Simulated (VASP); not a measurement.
Ba6As: single point with PBE

Ba6As:

```xyz
7
Lattice="-4.3451 4.3451 4.3451 4.3451 -4.3451 4.3451 4.3451 4.3451 -4.3451" Properties=species:S:1:pos:R:3 pbc="T T T"
Ba    2.5323    0.0000    0.0000
Ba    6.1579    0.0000    0.0000
Ba    0.0000    2.5323    0.0000
Ba    0.0000    6.1579    0.0000
Ba    0.0000    0.0000    2.5323
Ba    0.0000    0.0000    6.1579
As    0.0000    0.0000    0.0000
```

The cell was generated, and may not be a known phase.

```
Program             : VASP 6.6.1
Task                : single point
Functional          : PBE
Potentials or basis : VASP PAW PBE potentials, release 64 (Ba_sv, As)
Cutoff              : 500 eV
k mesh              : 4 × 4 × 4
Occupations         : gaussian, width 0.1 eV
Spin                : no spin polarisation
```

* Pressure: 15.4 GPa
* Largest force: 6.263 eV/Å
* Band gap on the k mesh: zero (an odd number of electrons rules out a gap without spin polarisation)

Forces in eV/Å, atoms in the order of the input:
```
Ba   6.263  0.000  0.000
Ba  -6.263  0.000  0.000
Ba   0.000  6.263  0.000
Ba   0.000 -6.263  0.000
Ba   0.000  0.000  6.263
Ba   0.000  0.000 -6.263
As   0.000  0.000  0.000
```

Levels at points of the mesh, in eV from the Fermi level:
```
           k point  band 30  band 31  band 32  band 33  band 34  band 35
(0.00, 0.00, 0.00)     0.20     0.20     0.20     0.50     0.50     0.50
(0.50, 0.00, 0.00)    -0.86    -0.56    -0.43    -0.38     0.32     0.34
(0.50, 0.50, 0.50)    -0.77    -0.68     0.09     0.09     0.09     0.44
```

It took 2 min on 1 thread of Intel(R) Xeon(R) Processor (Emerald Rapids), with other jobs on the host, peak memory 0.47 GiB.

Caveat: the cell stands under pressure; spin-orbit coupling is left out, which moves the levels of the heavy elements; forces of over 1 eV/Å act on the atoms, so gaps and moduli don't describe the material at rest.
